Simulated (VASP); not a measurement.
Set up this calculation in VASP 6.6.1, as the native input.

* Task: electric field gradients
* Functional: PBE
* Potentials or basis: VASP PAW PBE potentials, release 64 (Mg, S)
* Cutoff: 520 eV
* k mesh: 6 × 6 × 6
* Occupations: fermi-dirac, width 0.02 eV
* Spin: no spin polarisation
* Dipole correction: no
* Further INCAR settings: ALGO = Normal; EDIFF = 1e-08; NBANDS = 11

The structure of MgS lies in POSCAR:

```
MgS
1.0
    0.0000000000      2.6016500000      2.6016500000
    2.6016500000      0.0000000000      2.6016500000
    2.6016500000      2.6016500000      0.0000000000
Mg S
1 1
Direct
    0.0000000000      0.0000000000      0.0000000000
    0.5000000000      0.5000000000      0.5000000000
```

These files were run (other wordings do the same):

INCAR

```
  ALGO = Normal
  EDIFF = 1E-8
  ENCUT = 520
  GGA = PE
  GGA_COMPAT = F
  ISIF = 2
  ISMEAR = -1
  LASPH = T
  LCHARG = F
  LEFG = T
  LREAL = F
  LWAVE = F
  NBANDS = 11
  NELM = 120
  PREC = Accurate
  SIGMA = 0.02
```

KPOINTS

```
k-points
0
Gamma
  6 6 6
```

Potentials or basis: VASP PAW PBE potentials, release 64 (Mg, S).

Command:

```bash
$ cat potpaw_PBE.64/Mg/POTCAR potpaw_PBE.64/S/POTCAR > POTCAR
$ mpirun -np 1 vasp_std > vasp.out
```

It gave:

```yaml
Pressure: 0.9 GPa
Band_gap_on_the_k_mesh: 2.77 eV (least direct gap 3.71 eV)
Largest_electric_field_gradient_by_atom: under 0.05 V/Å² on every atom
```

Wall time 11 s on 1 thread of Intel Xeon 8481C, with other jobs on the host, peak memory 0.15 GiB.
